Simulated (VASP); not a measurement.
Input of a VASP 6.6.1 run:

The input INCAR:

```
ALGO = Normal ; EDIFF = 1E-6
ENCUT = 600 ; GGA = PE
GGA_COMPAT = False ; ISIF = 2
ISMEAR = 0 ; LASPH = True
LCHARG = False ; LREAL = False
LWAVE = False ; NBANDS = 21
NELM = 120 ; PREC = Accurate
SIGMA = 0.15
```

The input KPOINTS:

```
k-points
0
Gamma
  3 3 3
```

POSCAR

```
Be3TeSe2
1.0
   -2.5748883325      4.1346887909      3.5271463085
    2.5748883325     -4.1346887909      3.5271463085
    2.5748883325      4.1346887909     -3.5271463085
Be Te Se
3 1 2
Direct
    0.7538927171      0.0000000000      0.7538927171
    0.2461072829      0.0000000000      0.2461072829
    0.0000000000      0.0000000000      0.0000000000
    0.5000000000      0.5000000000      0.0000000000
    0.0000000000      0.5000000000      0.5000000000
    0.5000000000      0.0000000000      0.5000000000
```

Potentials or basis: VASP PAW PBE potentials, release 64 (Be, Te, Se).

Launch:

```sh
$ cat potpaw_PBE.64/Be/POTCAR potpaw_PBE.64/Te/POTCAR potpaw_PBE.64/Se/POTCAR > POTCAR
$ mpirun -np 1 vasp_std > vasp.out
```

**Question.** Estimate the largest force.

**Answer.** 0.023 eV/Å.

**Question.** Predict the band gap on the k mesh.

**Answer.** Zero (bands 12 and 13 overlap by 0.30 eV).

**Question.** Predict the pressure.

**Answer.** 0.2 GPa.

Forces in eV/Å, atoms in the order of the input:
```
Be   0.000  0.023  0.000
Be   0.000 -0.023  0.000
Be   0.000  0.000  0.000
Te   0.000  0.000  0.000
Se   0.000  0.000  0.000
Se   0.000  0.000  0.000
```

Caveat: the k points lie up to 0.48 Å⁻¹ apart; semilocal functionals underestimate gaps, and a narrow one can read as zero; spin-orbit coupling is left out, which moves the levels of the heavy elements.

Timing: the PBE single point behind this (6 atoms in its input) took 52 s (wall time) on one MPI rank of Intel Xeon 8481C. The host was shared with other jobs, which can slow a run.
